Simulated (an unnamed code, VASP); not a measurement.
Ba: VASP beside the unnamed code

INCAR

```
SYSTEM = Ba
PREC = Accurate ; ENCUT = 520
EDIFF = 1E-6 ; ISMEAR = 0
SIGMA = 0.1 ; LREAL = .FALSE.
LASPH = .TRUE. ; NELM = 60
ALGO = Fast ; ISIF = 2
LWAVE = .FALSE. ; LCHARG = .FALSE.
GGA = PE ; NBANDS = 17
```

Contents of KPOINTS:

```
Automatic mesh
0
G
  10 10 6
  0 0 0
```

The input POSCAR:

```
Ba
1.0
    3.6198973183     -2.5665879195     -0.0352353003
    3.6198973183      2.5665879195     -0.0352353003
   -0.0705343432      0.0000000000      6.8577212918
Ba
2
Direct
    0.7169754584      0.2830245416      0.2500000000
    0.2830245416      0.7169754584      0.7500000000
```

Input for the unnamed code:

```yaml
crystal:
  lattice:
    - [3.6198973183, -2.5665879195, -0.0352353003]
    - [3.6198973183, 2.5665879195, -0.0352353003]
    - [-0.0705343432, 0.0, 6.8577212918]
  atoms:
    - { symbol: Ba, position: [0.7169754584, 0.2830245416, 0.25] }
    - { symbol: Ba, position: [0.2830245416, 0.7169754584, 0.75] }
basis:
  ecutwfc: 420
kpoints:
  mp_grid: { grid: [10, 10, 6] }
hamiltonian:
  xc: pbe
scf:
  occupations: { method: gaussian, width: 0.1 }
output:
  forces: true
  stress: true
  eigenvalues: true
  populations: true
  write_density: true
  write_potential: true
  elf: true
  volumetric_format: npy
```

Alike in both runs: task single point; functional PBE; k mesh 10 × 10 × 6; occupations gaussian, width 0.1 eV; no spin polarisation.

|  | VASP | unnamed code |
| --- | --- | --- |
| version | VASP 6.6.1 | unnamed code |
| potentials or method | VASP PAW PBE potentials, release 64 (Ba_sv) | scalar-relativistic, plane waves, PAW |
| plane-wave cutoff (eV) | 520 | 420 |
| valence electrons in the cell | 20 | 20 |

VASP gave:

* gap on the k mesh at the Fermi level (eV): none
* pressure (GPa): 0.0
* traceless stress, the component that is largest in VASP (GPa): 0.75
* rms of the force components (eV/Å): 0.155

Question: What did the unnamed code give for the same quantities?

Answer: gap on the k mesh at the Fermi level (eV): none; pressure (GPa): -0.1; traceless stress, the component that is largest in VASP (GPa): 0.74; rms of the force components (eV/Å): 0.153.

Atom by atom the forces differ by 0.002 eV/Å (rms over components). A gap of «none» marks a metal or a gap that the smearing closes.

Spin-orbit coupling is off throughout.

Run times:

- unnamed code: 55 s of wall time on 1 thread (processor not recorded), started by `dft run input.yaml --threads 1 --pin off --max-ram 1331MiB --backend cpu --events-out ev --progress --plain --runs-dir out`.

Each time is that of a single run on a host shared with other jobs, which can slow it. A time includes anything else that the run computed. The unnamed code was a development build.
